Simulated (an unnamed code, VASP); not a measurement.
Ta2Si: VASP beside the unnamed code

```
Ta Si
1.0
    -3.07749    3.07749    2.51913
     3.07749   -3.07749    2.51913
     3.07749    3.07749   -2.51913
Ta Si
4 2
Direct
  0.66341 0.83659 0.50000
  0.83659 0.33659 0.17318
  0.33659 0.16341 0.50000
  0.16341 0.66341 0.82682
  0.25000 0.25000 0.00000
  0.75000 0.75000 0.00000
```

Alike in both runs: functional r2SCAN; dispersion rVV10; k mesh 10 × 10 × 10; occupations gaussian, width 0.1 eV; no spin polarisation.

The unnamed code relaxed the structure, and its values are those at the end. VASP's run is a single point on that final structure, the one shown.

|  | VASP | unnamed code |
| --- | --- | --- |
| version | VASP 6.6.1 | unnamed code |
| potentials or method | VASP PAW PBE potentials, release 64 (Ta_sv_GW, Si) | scalar-relativistic, plane waves, PAW |
| plane-wave cutoff (eV) | 550 | 500 |
| valence electrons in the cell | 60 | 60 |

|  | VASP | unnamed code | unnamed code less VASP |
| --- | --- | --- | --- |
| gap on the k mesh at the Fermi level (eV) | none | none | - |
| pressure (GPa) | -0.4 | 0.0 | +0.38 |

VASP's potentials were made for PBE, not for r2SCAN. A gap of «none» marks a metal or a gap that the smearing closes.

Spin-orbit coupling is off throughout.

Cost of the runs:

|  | VASP | unnamed code |
| --- | --- | --- |
| wall time | not given | 7.7 min |
| run on | 1 core | 1 thread |
| processor | Intel Xeon 6975P-C (Granite Rapids) | Arm Neoverse N1 |
| launch command | `mpirun -np 1 vasp_std > vasp.out` | `dft run input.yaml --threads 1 --pin off --max-ram 2560MiB --backend cpu --events-out ev --progress --plain --runs-dir out` |

Each time is that of a single run on a host shared with other jobs, which can slow it. The unnamed code's time covers its whole relaxation, of 5 steps. The unnamed code was a development build. These times show the scale of the cost.
